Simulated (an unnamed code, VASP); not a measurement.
One calculation of IrRu2, two programs

```
CELL_PARAMETERS angstrom
2.70801 0.00002 0.00000
-1.35399 2.34533 -0.00002
-0.00008 -0.00026 13.27525
ATOMIC_POSITIONS crystal
Ru 0.66665 0.33332 0.33088
Ru 0.66665 0.33335 0.83088
Ru 0.33335 0.66663 0.16912
Ru 0.33341 0.66672 0.66912
Ir 0.00003 0.00010 0.00000
Ir 0.99991 0.99987 0.50000
```

Change from the starting cell: cell x2, atoms moved at random (sigma 0.1 Å) and cell strained at random (1.5 %), then relaxed without symmetry.

Alike in both runs: functional PBE; k mesh 12 × 12 × 2; occupations gaussian, width 0.2 eV; no spin polarisation.

The unnamed code relaxed the structure, and its values are those at the end. VASP's run is a single point on that final structure, the one shown.

```csv
,VASP,unnamed code
version,VASP 6.6.1,unnamed code
potentials or method,"VASP PAW PBE potentials, release 64 (Ru_pv, Ir)","scalar-relativistic, plane waves, PAW"
plane-wave cutoff (eV),520,420
valence electrons in the cell,74,98
```

VASP gave:

- gap on the k mesh at the Fermi level (eV): none
- pressure (GPa): 0.0
- rms of the force components (eV/Å): 0.009

**Question.** Which values does the unnamed code return?

**Answer.** gap on the k mesh at the Fermi level (eV): none; pressure (GPa): -0.1; rms of the force components (eV/Å): 0.001.

A gap of «none» marks a metal or a gap that the smearing closes. VASP's potentials hold 74 valence electrons a cell and the unnamed code's 98, so a difference there can come from the potentials and not from the codes.

Neither program's run includes spin-orbit coupling.

Cost of the runs:

- unnamed code: 156 s of wall time on 1 thread of an Intel Xeon Gold 6455B (Sapphire Rapids), started by `dft run input.yaml --threads 1 --pin off --max-ram 2560MiB --backend cpu --events-out ev --progress --plain --runs-dir out`.

Each run was timed once on a host shared with other jobs, which can slow it. The unnamed code's time covers its whole relaxation, of 5 steps. The unnamed code was a development build. These times show the scale of the cost.
